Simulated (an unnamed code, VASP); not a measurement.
**Al: VASP beside the unnamed code**

```
Al
1.0
     3.99104    0.00000    0.00000
     0.00000    2.82209    0.00000
     0.00000    0.00000   30.11047
Al
11
Direct
  0.00000 0.00000 0.26569
  0.50000 0.50000 0.31255
  0.00000 0.00000 0.35941
  0.50000 0.50000 0.40628
  0.00000 0.00000 0.45314
  0.50000 0.50000 0.50000
  0.00000 0.00000 0.54686
  0.50000 0.50000 0.59372
  0.00000 0.00000 0.64059
  0.50000 0.50000 0.68745
  0.00000 0.00000 0.73431
```

Alike in both runs: task single point; functional r2SCAN; k mesh 8 × 12 × 1; no spin polarisation.

```csv
,VASP,unnamed code
version,VASP 6.6.1,unnamed code
potentials or method,"VASP PAW PBE potentials, release 64 (Al)","plane-wave PAW, scalar-relativistic"
plane-wave cutoff (eV),520,500
occupations,"methfessel-paxton of order 1, width 0.1 eV","cold, width 0.1 eV"
valence electrons in the cell,33,33
```

```csv
,VASP,unnamed code,unnamed code less VASP
rms of the force components (eV/Å),0.081,0.080,-0.0009
"work function, face that differs most (eV)",4.08,4.07,-0.011
```

VASP's potentials were made for PBE, not for r2SCAN. Atom by atom the forces differ by 0.004 eV/Å (rms over components).

Time and hardware:

- unnamed code: 27 s of wall time on 2 threads of an Intel Xeon at 2.3 GHz, started by `dft run input.yaml --threads 2 --pin off --max-ram 4096MiB --backend cpu --events-out ev --progress --plain --runs-dir out`.

Each time is that of a single run on a shared host, so it is rough. A time includes anything else that the run computed. The unnamed code was a development build.
